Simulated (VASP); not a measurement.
# Al4Cu (P-6m2) in VASP: notebook

Runs on Al4Cu. Level: PBE. Tasks: single point, relaxation of cell and atoms.

Everything below comes from runs of VASP 6.6.1. Logs are shortened: lines on timing, memory, paths and dates and some standing lists are left out, and cuts for length are marked.

**1. The cell of the first run**

Symmetry: P-6m2, No. 187, hexagonal system. Conventional cell: a = 4.523 Å, b = 4.523 Å, c = 4.077 Å, α = 90.00°, β = 90.00°, γ = 120.00°. Within 2.7 Å of Al (site symmetry -6m2) lie 2 Cu at 2.04 Å and 6 Al at 2.27 Å. Within 2.7 Å of Al (site symmetry mm2) lie 6 Al at 2.02 to 2.50 Å. Within 2.7 Å of Cu (site symmetry -6m2) lie 2 Al at 2.04 Å.

The cell was generated, and may not be a known phase.

**2. Single point, PBE**

File INCAR:

```
SYSTEM = Al4Cu
ALGO = Fast
EDIFF = 1E-6
ENCUT = 520
GGA = PE
ISIF = 2
ISMEAR = 0
LASPH = .TRUE.
LCHARG = .TRUE.
LELF = .TRUE.
LREAL = .FALSE.
LVHAR = .TRUE.
LWAVE = .FALSE.
NBANDS = 20
NELM = 80
PREC = Accurate
SIGMA = 0.1
```

File KPOINTS:

```
k-points
0
G
  6 6 4
  0 0 0
```

File POSCAR:

```
Al4Cu
1.0
    4.5229694700      0.0000000000      0.0000000000
   -2.2614847300      3.9170064600      0.0000000000
    0.0000000000      0.0000000000      4.0768164500
Al Cu
4 1
Direct
    0.6666666700      0.3333333300      0.5000000000
    0.1492243700      0.8507756300      0.5000000000
    0.1492243700      0.2984487500      0.5000000000
    0.7015512500      0.8507756300      0.5000000000
    0.6666666700      0.3333333300      0.0000000000
```

Potentials or basis: VASP PAW PBE potentials, release 64 (Al, Cu).

The run is started by

```console
cat potpaw_PBE.64/Al/POTCAR potpaw_PBE.64/Cu/POTCAR > POTCAR
mpirun -np 1 vasp_std > vasp.out
```

OUTCAR:

```text
SYSTEM = Al4Cu
   EDIFF = 1E-6
   ENCUT = 520
   GGA = PE
   ISIF = 2
   ISMEAR = 0
   LASPH = .TRUE.
   LREAL = .FALSE.
   NELM = 80
   PREC = Accurate

 ion  position               nearest neighbor table
   1  0.667  0.333  0.500-   5 2.04   5 2.04   4 2.27   3 2.27   2 2.27   2 2.27   4 2.27   3 2.27

   2  0.149  0.851  0.500-   3 2.02   4 2.02   1 2.27   1 2.27   3 2.50   4 2.50   5 3.05   5 3.05
                             5 3.05   5 3.05
   3  0.149  0.298  0.500-   2 2.02   4 2.02   1 2.27   1 2.27   2 2.50   4 2.50   5 3.05   5 3.05
                             5 3.05   5 3.05
   4  0.702  0.851  0.500-   2 2.02   3 2.02   1 2.27   1 2.27   2 2.50   3 2.50   5 3.05   5 3.05
                             5 3.05   5 3.05
   5  0.667  0.333  0.000-   1 2.04   1 2.04   4 3.05   4 3.05   3 3.05   3 3.05   2 3.05   2 3.05
                             2 3.05   2 3.05   4 3.05   4 3.05   3 3.05   3 3.05

  LATTYP: Found a hexagonal cell.
 ALAT       =     4.5229694700
 C/A-ratio  =     0.9013583835

  Lattice vectors:

 A1 = (   4.5229694700,   0.0000000000,   0.0000000000)
 A2 = (  -2.2614847300,   3.9170064600,   0.0000000000)
 A3 = (   0.0000000000,   0.0000000000,   4.0768164500)

Analysis of symmetry for initial positions (statically):
=====================================================================
 Subroutine PRICEL returns:
 Original cell was already a primitive cell.

 Routine SETGRP: Setting up the symmetry group for a
 hexagonal supercell.

 Subroutine GETGRP returns: Found 12 space group operations
 (whereof 12 operations were pure point group operations)
 out of a pool of 24 trial point group operations.

The static configuration has the point symmetry D_3h.

Analysis of symmetry for dynamics (positions and initial velocities):
=====================================================================
 Subroutine PRICEL returns:
 Original cell was already a primitive cell.

 Routine SETGRP: Setting up the symmetry group for a
 hexagonal supercell.

 Subroutine GETGRP returns: Found 12 space group operations
 (whereof 12 operations were pure point group operations)
 out of a pool of 24 trial point group operations.

The dynamic configuration has the point symmetry D_3h.

 Subroutine INISYM returns: Found 12 space group operations
 (whereof 12 operations are pure point group operations),
 and found     1 'primitive' translations

----------------------------------------------------------------------------------------

                                     Primitive cell

  volume of cell :      72.2269

  direct lattice vectors                    reciprocal lattice vectors
     4.522969470  0.000000000  0.000000000     0.221093688  0.127648500  0.000000000
    -2.261484730  3.917006460  0.000000000     0.000000000  0.255297000  0.000000000
     0.000000000  0.000000000  4.076816450     0.000000000  0.000000000  0.245289434

  length of vectors
     4.522969470  4.522969466  4.076816450     0.255297000  0.255297000  0.245289434

  position of ions in fractional coordinates (direct lattice)
     0.666666670  0.333333330  0.500000000
     0.149224370  0.850775630  0.500000000
     0.149224370  0.298448750  0.500000000
     0.701551250  0.850775630  0.500000000
     0.666666670  0.333333330  0.000000000

  ion indices of the primitive-cell ions
   primitive index   ion index
                 1           1
                 2           2
                 3           3
                 4           4
                 5           5

----------------------------------------------------------------------------------------

 KPOINTS: k-points

Automatic generation of k-mesh.
 Grid dimensions read from file:
 generate k-points for:    6    6    4

 Generating k-lattice:

  Cartesian coordinates                     Fractional coordinates (reciprocal lattice)
     0.036848948  0.021274750  0.000000000     0.166666667  0.000000000  0.000000000
     0.000000000  0.042549500  0.000000000     0.000000000  0.166666667  0.000000000
     0.000000000  0.000000000  0.061322359     0.000000000  0.000000000  0.250000000

  Length of vectors
     0.042549500  0.042549500  0.061322359

  Shift w.r.t. Gamma in fractional coordinates (k-lattice)
     0.000000000  0.000000000  0.000000000

 Subroutine IBZKPT returns following result:
 ===========================================

 Found     21 irreducible k-points:

 Following reciprocal coordinates:
            Coordinates               Weight
  0.000000  0.000000  0.000000      1.000000
  0.166667  0.000000  0.000000      6.000000
  0.333333 -0.000000  0.000000      6.000000
  0.500000 -0.000000  0.000000      3.000000
  0.166667  0.166667  0.000000      6.000000
  0.333333  0.166667  0.000000     12.000000
[... 13 lines left out ...]
  0.333333  0.166667  0.500000     12.000000
  0.333333  0.333333  0.500000      2.000000
   k-points           NKPTS =     21   k-points in BZ     NKDIM =     21   number of bands    NBANDS=     20
   number of dos      NEDOS =    301   number of ions     NIONS =      5
   total plane-waves  NPLWV =  38880
   dimension x,y,z NGX =    36 NGY =   36 NGZ =   30
   dimension x,y,z NGXF=    72 NGYF=   72 NGZF=   60
   ions per type =               4   1
   NGX,Y,Z   is equivalent  to a cutoff of  13.23, 13.23, 12.23 a.u.
   NGXF,Y,Z  is equivalent  to a cutoff of  26.46, 26.46, 24.47 a.u.
 SYSTEM =  Al4Cu
   PREC   = accura    normal or accurate (medium, high low for compatibility)
   ISTART =      0    job   : 0-new  1-cont  2-samecut
   ICHARG =      2    charge: 1-file 2-atom 10-const
   ISPIN  =      1    spin polarized calculation?
   LNONCOLLINEAR =      F non collinear calculations
   LSORBIT =      F    spin-orbit coupling
   LASPH  =      T    aspherical Exc in radial PAW
   ENCUT  =  520.0 eV  38.22 Ry    6.18 a.u.   8.41  8.41  7.58*2*pi/ulx,y,z
   NELM   =     80;   NELMIN=  2; NELMDL= -5     # of ELM steps
   EDIFF  = 0.1E-05   stopping-criterion for ELM
   LREAL  =      F    real-space projection
   EDIFFG = 0.1E-04   stopping-criterion for IOM
   NSW    =      0    number of steps for IOM
   IBRION =     -1    ionic relax: 0-MD 1-quasi-New 2-CG
   NFREE  =      0    steps in history (QN), initial steepest desc. (CG)
   ISIF   =      2    stress and relaxation
   ISYM   =      2    0-nonsym 1-usesym 2-fastsym
   POTIM  = 0.5000    time-step for ionic-motion
   TEBEG  =    0.0;   TEEND  =   0.0 temperature during run
   PSTRESS=    0.0 pullay stress
   NELECT =      23.0000    total number of electrons
   NUPDOWN=      -1.0000    fix difference up-down
   EMIN   =  10.00;   EMAX   =-10.00  energy-range for DOS
   EFERMI =   0.00;   METHOD = LEGACY
   ISMEAR =     0;   SIGMA  =   0.10  broadening in eV -4-tet -1-fermi 0-gaus
   EFERMI_NEDOS =   21; number of points for ismear=-14 and -15
   IALGO  =     68    algorithm
   IMIX   =      4    mixing-type and parameters
     AMIX     =   0.40;   BMIX     =  1.00
     AMIX_MAG =   1.60;   BMIX_MAG =  1.00
  volume/ion in A,a.u.               =      14.45        97.48
  Fermi-wavevector in a.u.,A,eV,Ry     =   1.117938  2.112597 17.004364  1.249786
  Thomas-Fermi vector in A             =   2.254565
   LORBIT       =      0    0 simple, 1 ext, 2 COOP (PROOUT), +10 PAW based schemes
   GGA     = PE    functional components
   LHFCALC =     F    Hartree Fock is set to
   AEXX    =    0.0000 exact exchange contribution
   IVDW    =     0    specifies the selected vdW correction
   LEPSILON=     F    determine dielectric tensor
   LRPA    =     F    only Hartree local field effects (RPA)
 non-spin polarized calculation
 RMM-DIIS sequential band-by-band and
 Gauss-broadening in eV      SIGMA  =   0.10
  energy-cutoff  :      520.00
  volume of cell :       72.23
 maximum number of plane-waves:      2001
 NGX is ok and might be reduce to    36

 number of electron      23.0000008 magnetization

 Free energy of the ion-electron system (eV)
  ---------------------------------------------------
  ext. energy  EPLUGINS =         0.00000000
  ---------------------------------------------------
  free energy    TOTEN  =        -7.77721106 eV

  energy without entropy =       -7.76640162  energy(sigma->0) =       -7.77180634

 E-fermi :   8.3936     XC(G=0): -10.4702

 val. band max:        8.3101742929   @ k =   0.1667   0.1667   0.2500
 cond. band min:       8.4168046705   @ k =   0.1667   0.0000   0.5000
 fundamental gap:      0.1066303776
 Fermi energy:         8.3936290604

 k-point     1 :       0.0000    0.0000    0.0000
  band No.  band energies     occupation
      1      -3.8692      2.00000
      2       3.0443      2.00000
      3       4.0021      2.00000
      4       4.0021      2.00000
      5       4.0686      2.00000
      6       4.0686      2.00000
[... 12 lines left out ...]
     19      15.3759      0.00000
     20      15.3763      0.00000

 k-point     2 :       0.1667    0.0000    0.0000
  band No.  band energies     occupation
      1      -3.6128      2.00000
      2       1.9992      2.00000
      3       3.4519      2.00000
      4       3.6073      2.00000
      5       3.9844      2.00000
      6       4.0608      2.00000
[... 12 lines left out ...]
     19      15.3733      0.00000
     20      15.8217      0.00000

 k-point     3 :       0.3333   -0.0000    0.0000
  band No.  band energies     occupation
      1      -2.8629      2.00000
      2       0.1659      2.00000
      3       2.8580      2.00000
      4       3.1214      2.00000
      5       3.8799      2.00000
      6       4.0453      2.00000
[... 12 lines left out ...]
     19      14.3408      0.00000
     20      14.8572      0.00000

 k-point     4 :       0.5000   -0.0000    0.0000
  band No.  band energies     occupation
      1      -1.9517      2.00000
      2      -1.1561      2.00000
      3       2.6493      2.00000
      4       2.9360      2.00000
      5       3.8434      2.00000
      6       4.0376      2.00000
[... 360 lines left out ...]
 k-point    20 :       0.3333    0.1667    0.5000
  band No.  band energies     occupation
      1      -1.4247      2.00000
      2       0.0674      2.00000
      3       1.5046      2.00000
      4       2.5625      2.00000
      5       4.0581      2.00000
      6       4.0854      2.00000
[... 12 lines left out ...]
     19      16.6621      0.00000
     20      17.5612      0.00000

 k-point    21 :       0.3333    0.3333    0.5000
  band No.  band energies     occupation
      1      -0.5852      2.00000
      2      -0.3126      2.00000
      3       0.4905      2.00000
      4       2.7611      2.00000
      5       4.2625      2.00000
      6       4.3635      2.00000
[... 12 lines left out ...]
     19      15.4943      0.00000
     20      16.5302      0.00000

------------------------ aborting loop because EDIFF is reached ----------------------------------------

  FORCE on cell =-STRESS in cart. coord.  units (eV):
  Direction    XX          YY          ZZ          XY          YZ          ZX
  --------------------------------------------------------------------------------------
  -------------------------------------------------------------------------------------
  Total       41.9385631     41.9385631     13.0592236      0.0000001      0.0000000     -0.0000000
  in kB      930.3042960    930.3042953    289.6868885      0.0000012      0.0000000     -0.0000000
  external PRESSURE =     716.7651599 kB  Pullay stress =       0.0000000 kB

 VOLUME and BASIS-vectors are now :
 -----------------------------------------------------------------------------
  energy-cutoff  :      520.00
  volume of cell :       72.23
      direct lattice vectors                 reciprocal lattice vectors
     4.522969470  0.000000000  0.000000000     0.221093688  0.127648500  0.000000000
    -2.261484730  3.917006460  0.000000000     0.000000000  0.255297000  0.000000000
     0.000000000  0.000000000  4.076816450     0.000000000  0.000000000  0.245289434

 POSITION                                       TOTAL-FORCE (eV/Angst)
 -----------------------------------------------------------------------------------
      2.26148      1.30567      2.03841         0.000000      0.000000      0.000000
     -1.24908      3.33249      2.03841         8.489158     -4.901217      0.000000
     -0.00000      1.16903      2.03841         0.000000      9.802435     -0.000000
      1.24908      3.33249      2.03841        -8.489158     -4.901217      0.000000
      2.26148      1.30567      0.00000         0.000000      0.000000      0.000000
 -----------------------------------------------------------------------------------
    total drift:                               -0.000013      0.000008      0.000000

  FREE ENERGIE OF THE ION-ELECTRON SYSTEM (eV)
  ---------------------------------------------------
  free  energy   TOTEN  =        -7.7772110601 eV

  energy  without entropy=       -7.7664016248  energy(sigma->0) =       -7.77180634
```

Run time: 23 s. Hardware: 1 thread of Intel Xeon 6975P-C (Granite Rapids), shared host; peak memory 0.19 GiB.

What came out:

| Property | Result |
| --- | --- |
| Free energy | -7.7772 eV |
| Pressure | 71.7 GPa |
| Largest force | 9.802 eV/Å |
| Band gap on the k mesh | zero (an odd number of electrons rules out a gap without spin polarisation) |

Forces on the atoms (eV/Å):
```
Al   0.000  0.000  0.000
Al   8.489 -4.901  0.000
Al   0.000  9.802  0.000
Al  -8.489 -4.901  0.000
Cu   0.000  0.000  0.000
```

Stress tensor (GPa, compression positive):
```
93.03  0.00  0.00
 0.00 93.03  0.00
 0.00  0.00 28.97
```

Levels at points of the mesh, in eV from the Fermi level:
| k point | band 8 | band 9 | band 10 | band 11 | band 12 | band 13 | band 14 | band 15 | band 16 | band 17 |
| --- | --- | --- | --- | --- | --- | --- | --- | --- | --- | --- |
| (0.00, 0.00, 0.00) | -3.81 | -3.81 | -3.32 | -1.56 | -0.87 | -0.87 | 0.44 | 4.42 | 5.89 | 5.89 |
| (0.50, 0.00, 0.00) | -3.54 | -3.21 | -1.67 | 0.16 | 1.26 | 1.69 | 2.32 | 2.42 | 3.66 | 4.46 |
| (0.00, 0.00, 0.50) | -3.61 | -2.16 | -2.16 | -1.10 | -0.73 | -0.73 | 1.54 | 1.54 | 2.44 | 4.09 |
| (0.50, 0.00, 0.50) | -3.75 | -3.48 | -3.45 | -2.68 | 0.05 | 1.30 | 2.36 | 2.45 | 5.97 | 7.47 |

Caveat: the k points lie up to 0.39 Å⁻¹ apart, too coarse for converged energies and pressures of a metal; forces of over 1 eV/Å act on the atoms, so gaps and moduli don't describe the material at rest.

(Continued in part 2 of 2.)

The gap in the log of VASP goes by the Fermi energy; the results here count the filled bands.